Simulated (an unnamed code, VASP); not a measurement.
## Two plane-wave programs on CdO

Contents of INCAR:

```
SYSTEM = CdO
  PREC = Accurate
  ENCUT = 600
  EDIFF = 1E-6
  ISMEAR = -1
  SIGMA = 0.05
  LREAL = .FALSE.
  LASPH = .TRUE.
  NELM = 120
  ALGO = Normal
  ISIF = 2
  LWAVE = .FALSE.
  LCHARG = .FALSE.
  GGA = PE
  IVDW = 12
  NBANDS = 16
  GGA_COMPAT = .FALSE.
```

File KPOINTS:

```
Automatic mesh
0
G
  10 10 10
  0 0 0
```

Contents of POSCAR:

```
CdO
1.0
    0.0000000000      2.3650600561      2.3650600561
    2.3650600561      0.0000000000      2.3650600561
    2.3650600561      2.3650600561      0.0000000000
Cd O
1 1
Direct
    0.0000000000      0.0000000000      0.0000000000
    0.5000000000      0.5000000000      0.5000000000
```

input.yaml

```yaml
crystal:
  lattice:
    - [0.0, 2.3650600561, 2.3650600561]
    - [2.3650600561, 0.0, 2.3650600561]
    - [2.3650600561, 2.3650600561, 0.0]
  atoms:
    - { symbol: Cd, position: [0.0, 0.0, 0.0] }
    - { symbol: O, position: [0.5, 0.5, 0.5] }
hamiltonian:
  xc: pbe
  pseudopotentials: { kind: paw }
  dispersion: d3bj
kpoints:
  mp_grid: { grid: [10, 10, 10] }
scf:
  occupations: { method: fermi_dirac, width: 0.05 }
output:
  forces: true
  stress: true
  eigenvalues: true
  write_density: true
  write_potential: true
  elf: true
  volumetric_format: npy
```

Alike in both runs: task single point; functional PBE; dispersion D3(BJ); k mesh 10 × 10 × 10; occupations fermi-dirac, width 0.05 eV; no spin polarisation.

|  | VASP | unnamed code |
| --- | --- | --- |
| version | VASP 6.6.1 | unnamed code |
| potentials or method | VASP PAW PBE potentials, release 64 (Cd, O) | unnamed-code PAW |
| plane-wave cutoff (eV) | 600 | 420 |
| valence electrons in the cell | 18 | 26 |

The unnamed code gave:

```
gap on the k mesh at the Fermi level (eV) : none
pressure (GPa)                            : -0.3
```

Estimate VASP's values.

gap on the k mesh at the Fermi level (eV): none; pressure (GPa): 0.8.

A gap of «none» marks a metal or a gap that the smearing closes. VASP's potentials hold 18 valence electrons a cell and the unnamed code's 26, so a difference there can come from the potentials and not from the codes.

Run times:

- unnamed code: 0.84 s of wall time on 2 threads of an Arm Neoverse V2, started by `dft run input.yaml --threads 2 --pin off --max-ram 5120MiB --backend cpu --events-out ev --progress --plain --runs-dir out`.

Each time is that of a single run on a host shared with other jobs, which can slow it. A time includes anything else that the run computed. The unnamed code was a development build.
